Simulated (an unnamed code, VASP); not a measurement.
ZnS in VASP and in the unnamed code

```
Zn S
1.0
     3.95939    0.00000    0.00000
    -1.97969    3.42893    0.00000
     0.00000    0.00000    6.49378
Zn S
2 2
Direct
  0.33333 0.66667 0.00005
  0.66667 0.33333 0.50005
  0.33333 0.66667 0.37495
  0.66667 0.33333 0.87495
```

Change from the starting cell: equal strain along all axes, cell held, atoms relaxed: +3.0 %.

Alike in both runs: task relaxation of the atoms; functional PBE; k mesh 12 × 12 × 4; occupations gaussian, width 0.02 eV; no spin polarisation.

```csv
,VASP,unnamed code
version,VASP 6.6.1,unnamed code
potentials or method,"VASP PAW PBE potentials, release 64 (Zn, S)","scalar-relativistic, plane waves, PAW"
plane-wave cutoff (eV),520,420
valence electrons in the cell,36,36
```

|  | VASP | unnamed code | unnamed code less VASP |
| --- | --- | --- | --- |
| gap on the k mesh at the Fermi level, each at its own relaxed structure (eV) | 1.70 | 1.70 | 0.000 |

The unnamed code's warnings: stress scf threshold loose.

Noted on VASP's run: the relaxation stopped at its first step, so nothing moved.

Run times:

|  | VASP | unnamed code |
| --- | --- | --- |
| wall time | not given | 8.5 s |
| run on | 1 core | 1 thread |
| processor | Intel Xeon Platinum 8259CL (Skylake/Cascade Lake) | Intel Xeon 6975P-C (Granite Rapids) |
| launch command | `mpirun -np 1 vasp_std > vasp.out` | `dft run input.yaml --threads 1 --pin off --max-ram 2560MiB --backend cpu --events-out ev --progress --plain --runs-dir out` |

Each run was timed once on a host shared with other jobs, which can slow it. The unnamed code's time covers its whole relaxation, of 2 steps. The unnamed code was a development build. These times show the scale of the cost.
